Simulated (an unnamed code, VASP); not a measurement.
Pt in VASP and in the unnamed code

POSCAR

```
Pt
1.0
   -0.0097895000      1.9579000000      1.9579000000
    1.9579000000     -0.0097895000      1.9579000000
    1.9481105000      1.9481105000      0.0000000000
Pt
1
Direct
    0.0000000000      0.0000000000      0.0000000000
```

Contents of INCAR.step1:

```
  ALGO = Normal
  EDIFF = 1E-4
  ENCUT = 520
  GGA = PE
  ISMEAR = 0
  LASPH = T
  LCHARG = F
  LREAL = F
  LWAVE = T
  NBANDS = 11
  NELM = 80
  PREC = Accurate
  SIGMA = 0.15
```

The input INCAR.step2:

```
  ALGO = Normal
  EDIFF = 1E-6
  ENCUT = 520
  ISIF = 2
  ISMEAR = 0
  ISTART = 1
  LASPH = T
  LCHARG = T
  LELF = T
  LMIXTAU = T
  LREAL = F
  LVHAR = T
  LWAVE = F
  METAGGA = R2SCAN
  NBANDS = 11
  NELM = 80
  PREC = Accurate
  SIGMA = 0.15
```

The input KPOINTS:

```
k-points
0
Gamma
  20 20 20
```

Input for the unnamed code:

```yaml
crystal:
  lattice:
    - [-0.0097895, 1.9579, 1.9579]
    - [1.9579, -0.0097895, 1.9579]
    - [1.9481105, 1.9481105, 0.0]
  atoms:
    - { symbol: Pt, position: [0.0, 0.0, 0.0] }
basis:
  ecutwfc: 500
kpoints:
  mp_grid: { grid: [20, 20, 20] }
hamiltonian:
  xc: r2scan
scf:
  occupations: { method: gaussian, width: 0.15 }
output:
  forces: true
  stress: true
  eigenvalues: true
```

Change from the starting cell: strain -0.0100 x Voigt [0, 0, 0, 0, 0, 1], atoms carried along.

Alike in both runs: task single point; functional r2SCAN; k mesh 20 × 20 × 20; occupations gaussian, width 0.15 eV; no spin polarisation.

|  | VASP | unnamed code |
| --- | --- | --- |
| version | VASP 6.6.1 | unnamed code |
| potentials or method | VASP PAW PBE potentials, release 64 (Pt) | scalar-relativistic, plane waves, PAW |
| plane-wave cutoff (eV) | 520 | 500 |
| valence electrons in the cell | 10 | 18 |

VASP gave:

| Property | Result |
| --- | --- |
| gap on the k mesh at the Fermi level (eV) | none |
| pressure (GPa) | 6.2 |
| traceless stress, the component that is largest in VASP (GPa) | 0.76 |

Question: Estimate the unnamed code's values.

Answer: gap on the k mesh at the Fermi level (eV): none; pressure (GPa): 5.4; traceless stress, the component that is largest in VASP (GPa): 0.73.

VASP's potentials were made for PBE, not for r2SCAN. A gap of «none» marks a metal or a gap that the smearing closes. VASP's potentials hold 10 valence electrons a cell and the unnamed code's 18, so a difference there can come from the potentials and not from the codes.

Neither program's run includes spin-orbit coupling.

Cost of the runs:

- unnamed code: 26 s of wall time on 1 thread of an Intel Xeon Platinum 8259CL (Skylake/Cascade Lake), started by `dft run input.yaml --threads 1 --pin off --max-ram 2560MiB --backend cpu --events-out ev --progress --plain --runs-dir out`.

Each time is that of a single run on a shared host, so it is rough. A run may also have computed things that aren't shown. The unnamed code was a development build.
